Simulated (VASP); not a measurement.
# I (Cmce) in VASP: a series of runs, part 2 of 2

VASP 6.6.1.

### Step 3. Single point, PBE

INCAR reads:

```
  ALGO = Normal
  EDIFF = 1E-7
  ENCUT = 520
  GGA = PE
  ISIF = 2
  ISMEAR = 0
  LASPH = True
  LCHARG = False
  LREAL = False
  LWAVE = False
  NBANDS = 22
  NELM = 60
  PREC = Accurate
  SIGMA = 0.012
```

KPOINTS reads:

```
k-points
0
Gamma
  7 7 3
```

POSCAR reads:

```
I
1.0
    3.6350350000     -2.3950200000      0.0000000000
    3.6350350000      2.3950200000      0.0000000000
    0.0000000000      0.0000000000      9.7934400000
I
4
Direct
    0.6493000000      0.3507000000      0.3844000000
    0.1493000000      0.8507000000      0.1156000000
    0.3507000000      0.6493000000      0.6156000000
    0.8507000000      0.1493000000      0.8844000000
```

Potentials or basis: VASP PAW PBE potentials, release 64 (I).

The run is started by

```sh
$ cat potpaw_PBE.64/I/POTCAR > POTCAR
$ mpirun -np 1 vasp_std > vasp.out
```

OUTCAR:

```text
EDIFF = 1E-7
   ENCUT = 520
   GGA = PE
   ISIF = 2
   ISMEAR = 0
   LASPH = True
   LREAL = False
   NELM = 60
   PREC = Accurate

 ion  position               nearest neighbor table
   1  0.649  0.351  0.384-   3 2.68   2 3.56   2 3.56
   2  0.149  0.851  0.116-   4 2.68   1 3.56   1 3.56
   3  0.351  0.649  0.616-   1 2.68   4 3.56   4 3.56
   4  0.851  0.149  0.884-   2 2.68   3 3.56   3 3.56

  LATTYP: Found a base centered orthorhombic cell.
 ALAT       =     4.7900400000
 B/A-ratio  =     1.5177472422
 C/A-ratio  =     2.0445424255

  Lattice vectors:

 A1 = (  -3.6350350000,  -2.3950200000,   0.0000000000)
 A2 = (   3.6350350000,  -2.3950200000,   0.0000000000)
 A3 = (   0.0000000000,   0.0000000000,   9.7934400000)

Analysis of symmetry for initial positions (statically):
=====================================================================
 Subroutine PRICEL returns:
 Original cell was already a primitive cell.

 Routine SETGRP: Setting up the symmetry group for a
 base centered orthorhombic supercell.
[... 170 lines left out ...]

  energy without entropy =       -5.88884560  energy(sigma->0) =       -5.88884560

 E-fermi :   2.5601     XC(G=0):  -8.0158

 val. band max:        2.5077087924   @ k =   0.0000   0.0000   0.0000
 cond. band min:       3.8423758409   @ k =   0.4286   0.4286   0.0000
 fundamental gap:      1.3346670485
 Fermi energy:         2.5600540387

 k-point     1 :       0.0000    0.0000    0.0000
  band No.  band energies     occupation
      1     -11.0663      2.00000
      2     -10.6081      2.00000
      3      -8.9991      2.00000
      4      -8.0485      2.00000
      5      -2.0206      2.00000
      6      -0.6660      2.00000
[... 589 lines left out ...]
     21      10.5590      0.00000
     22      10.9959      0.00000

 [... further k-points ...]

------------------------ aborting loop because EDIFF is reached ----------------------------------------

  FORCE on cell =-STRESS in cart. coord.  units (eV):
  Direction    XX          YY          ZZ          XY          YZ          ZX
  --------------------------------------------------------------------------------------
  -------------------------------------------------------------------------------------
  Total        1.3263205      1.3905034      2.8534747      0.0000000      0.0000000      0.0000000
  in kB       12.4616647     13.0647060     26.8102961      0.0000000      0.0000000      0.0000000
  external PRESSURE =      17.4455556 kB  Pullay stress =       0.0000000 kB

 VOLUME and BASIS-vectors are now :
 -----------------------------------------------------------------------------
  energy-cutoff  :      520.00
  volume of cell :      170.52
      direct lattice vectors                 reciprocal lattice vectors
     3.635035000 -2.395020000  0.000000000     0.137550257 -0.208766524  0.000000000
     3.635035000  2.395020000  0.000000000     0.137550257  0.208766524  0.000000000
     0.000000000  0.000000000  9.793440000     0.000000000  0.000000000  0.102109167

 POSITION                                       TOTAL-FORCE (eV/Angst)
 -----------------------------------------------------------------------------------
      3.63503     -0.71515      3.76460         0.000000     -0.393793     -0.746183
      3.63503      1.67987      1.13212         0.000000     -0.393793      0.746183
      3.63503      0.71515      6.02884         0.000000      0.393793      0.746183
      3.63503     -1.67987      8.66132         0.000000      0.393793     -0.746183
 -----------------------------------------------------------------------------------
    total drift:                               -0.000000     -0.000000      0.000000

  FREE ENERGIE OF THE ION-ELECTRON SYSTEM (eV)
  ---------------------------------------------------
  free  energy   TOTEN  =        -5.8888456001 eV

  energy  without entropy=       -5.8888456001  energy(sigma->0) =       -5.88884560
```

OSZICAR:

```text
N       E                     dE             d eps       ncg     rms          rms(c)
DAV:   1     0.155877798219E+03    0.15588E+03   -0.10347E+04  1408   0.102E+03
DAV:   2     0.647673423893E+01   -0.14940E+03   -0.14463E+03  1940   0.157E+02
DAV:   3    -0.583595806181E+01   -0.12313E+02   -0.12263E+02  1796   0.513E+01
DAV:   4    -0.611278109837E+01   -0.27682E+00   -0.27677E+00  1816   0.916E+00
DAV:   5    -0.611949150498E+01   -0.67104E-02   -0.67103E-02  1760   0.142E+00    0.983E+00
DAV:   6    -0.594653213072E+01    0.17296E+00   -0.15180E-01  1642   0.175E+00    0.671E+00
DAV:   7    -0.589957151496E+01    0.46961E-01   -0.38596E-01  1612   0.276E+00    0.705E-01
DAV:   8    -0.588862845308E+01    0.10943E-01   -0.55606E-02  1576   0.111E+00    0.363E-01
DAV:   9    -0.588874820039E+01   -0.11975E-03   -0.14447E-03  1732   0.207E-01    0.213E-01
DAV:  10    -0.588884736902E+01   -0.99169E-04   -0.10894E-04  1636   0.606E-02    0.158E-01
DAV:  11    -0.588884849738E+01   -0.11284E-05   -0.47512E-05  1654   0.324E-02    0.337E-02
DAV:  12    -0.588884463402E+01    0.38634E-05   -0.15017E-05  1726   0.191E-02    0.134E-02
DAV:  13    -0.588884543153E+01   -0.79751E-06   -0.41655E-06  1648   0.966E-03    0.114E-02
DAV:  14    -0.588884554593E+01   -0.11441E-06   -0.33084E-07  1670   0.276E-03    0.829E-03
DAV:  15    -0.588884560011E+01   -0.54182E-07   -0.73505E-08  1094   0.150E-03
   1 F= -.58888456E+01 E0= -.58888456E+01  d E =-.250935E-12
```

stdout:

```text
POSCAR found type information on POSCAR I
 POSCAR found :  1 types and       4 ions
 scaLAPACK will be used
 LDA part: xc-table for (Slater+PW92), standard interpolation
 POSCAR, INCAR and KPOINTS ok, starting setup
 FFT: planning ... GRIDC
 FFT: planning ... GRID_SOFT
 FFT: planning ... GRID
 WAVECAR not read
 entering main loop
```

It took 49 s on 1 thread of Intel Xeon 6975P-C (Granite Rapids), shared host; peak memory 0.3 GiB.

Results:

```
Free energy            : -5.8888 eV
Pressure               : 1.7 GPa
Largest force          : 0.844 eV/Å
Band gap on the k mesh : 1.33 eV (least direct gap 1.41 eV)
```

Forces on the atoms (eV/Å):
```
I    0.000 -0.394 -0.746
I    0.000 -0.394  0.746
I    0.000  0.394  0.746
I    0.000  0.394 -0.746
```

Stress tensor (GPa, compression positive):
```
1.25 0.00 0.00
0.00 1.31 0.00
0.00 0.00 2.68
```

Levels at points of the mesh, in eV from the valence-band top:
```
           k point  band 11  band 12  band 13  band 14  band 15  band 16  band 17  band 18
(0.00, 0.00, 0.00)    -1.11    -0.53    -0.07     0.00     1.41     2.25     5.29     5.31
```

Caveat: this functional lacks dispersion, which holds the molecules together, so the pressure and a relaxed volume are unreliable; spin-orbit coupling is left out, which moves the levels of the heavy elements.

### Step 4. Single point, PBE

INCAR reads:

```
SYSTEM = I
PREC     = Accurate       ! precision mode
ENCUT    = 520            ! plane-wave cutoff, eV
EDIFF    = 1E-6           ! SCF threshold, eV
ISMEAR   = 0              ! smearing method
SIGMA    = 0.013000000000000001 ! smearing width, eV
LREAL    = .False.        ! projectors in reciprocal space
LASPH    = .True.         ! aspherical terms in the spheres
NELM     = 60             ! most SCF steps
ALGO     = Normal         ! electronic algorithm
ISIF     = 2              ! what is computed and relaxed
LWAVE    = .False.        ! write WAVECAR
LCHARG   = .False.        ! write CHGCAR
GGA      = PE             ! functional
NBANDS   = 22             ! bands
```

KPOINTS reads:

```
Automatic mesh
0
Gamma
  7 7 3
  0 0 0
```

POSCAR is that of step 3.

The run is started by

```sh
$ cat potpaw_PBE.64/I/POTCAR > POTCAR
$ mpirun -np 1 vasp_std > vasp.out
```

It took 35 s on 1 thread of Intel Xeon 6975P-C (Granite Rapids), shared host; peak memory 0.29 GiB.

Results (log left out):

```
Free energy            : -5.8888 eV
Pressure               : 1.7 GPa
Largest force          : 0.844 eV/Å
Band gap on the k mesh : 1.33 eV (least direct gap 1.41 eV)
```

Forces in eV/Å, atoms in the order of the input:
```
I    0.000 -0.394 -0.747
I    0.000 -0.394  0.747
I    0.000  0.394  0.747
I    0.000  0.394 -0.747
```

Stress tensor (GPa, compression positive):
```
1.24 0.00 0.00
0.00 1.31 0.00
0.00 0.00 2.68
```

Levels at points of the mesh, in eV from the valence-band top:
```csv
k point,band 12,band 13,band 14,band 15,band 16,band 17
"(0.00, 0.00, 0.00)",-0.53,-0.07,0.00,1.41,2.25,5.29
```

Caveat: this functional lacks dispersion, which holds the molecules together, so the pressure and a relaxed volume are unreliable; spin-orbit coupling is left out, which moves the levels of the heavy elements. A k mesh can miss the band edges.

### Step 5. Single point, PBE

INCAR reads:

```
SYSTEM = I
PREC = Accurate
ENCUT = 520
EDIFF = 1E-6
ISMEAR = 0
SIGMA = 0.014
LREAL = .False.
LASPH = .True.
NELM = 80
ALGO = Normal
ISIF = 2
LWAVE = .False.
LCHARG = .False.
GGA = PE
NBANDS = 22
```

KPOINTS is that of step 4.

POSCAR is that of step 4.

The run is started by

```sh
$ cat potpaw_PBE.64/I/POTCAR > POTCAR
$ mpirun -np 1 vasp_std > vasp.out
```

It took 36 s on 1 thread of Intel Xeon 6975P-C (Granite Rapids), shared host; peak memory 0.3 GiB.

The run converged. Its results:

| Property | Result |
| --- | --- |
| Free energy | -5.8888 eV |
| Pressure | 1.7 GPa |
| Largest force | 0.844 eV/Å |
| Band gap on the k mesh | 1.33 eV (least direct gap 1.41 eV) |

Forces in eV/Å, atoms in the order of the input:
```
I    0.000 -0.394 -0.747
I    0.000 -0.394  0.747
I    0.000  0.394  0.747
I    0.000  0.394 -0.747
```

Stress tensor (GPa, compression positive):
```
1.24 0.00 0.00
0.00 1.31 0.00
0.00 0.00 2.68
```

Levels at points of the mesh, in eV from the valence-band top:
```
           k point  band 11  band 12  band 13  band 14  band 15  band 16  band 17  band 18
(0.00, 0.00, 0.00)    -1.11    -0.53    -0.07     0.00     1.41     2.25     5.29     5.31
```

Caveat: this functional lacks dispersion, which holds the molecules together, so the pressure and a relaxed volume are unreliable; spin-orbit coupling is left out, which moves the levels of the heavy elements. A k mesh can miss the band edges.

### Step 6. Summary

```tsv
level	smearing	gap on the mesh (eV)	pressure (GPa)	largest force (eV/Å)
revPBE	fermi-dirac 0.05 eV	1.37	2.8	0.83
PBE	gaussian 0.012 eV	1.33	1.7	0.84
PBE	gaussian 0.013 eV	1.33	1.7	0.84
PBE	gaussian 0.014 eV	1.33	1.7	0.84
```

Alike in all rows: task single point; potentials or basis VASP PAW PBE potentials, release 64 (I); no spin polarisation; cell as given; k mesh 7 × 7 × 3; cutoff (eV) 520.

On the cell as given the gap runs from 1.33 eV (PBE) to 1.37 eV (revPBE). The pressure there spans 1.7 GPa (PBE) to 2.8 GPa (revPBE); a positive pressure means that this level wants a larger cell, a negative one a smaller.

Caveats: this functional lacks dispersion, which holds the molecules together, so the pressure and a relaxed volume are unreliable; spin-orbit coupling is left out, which moves the levels of the heavy elements; the PAW data sets were made with another functional, which shifts forces and pressure a little (at least some runs).

Total energies depend on the potentials used, so only differences within one code and one set of settings carry meaning.
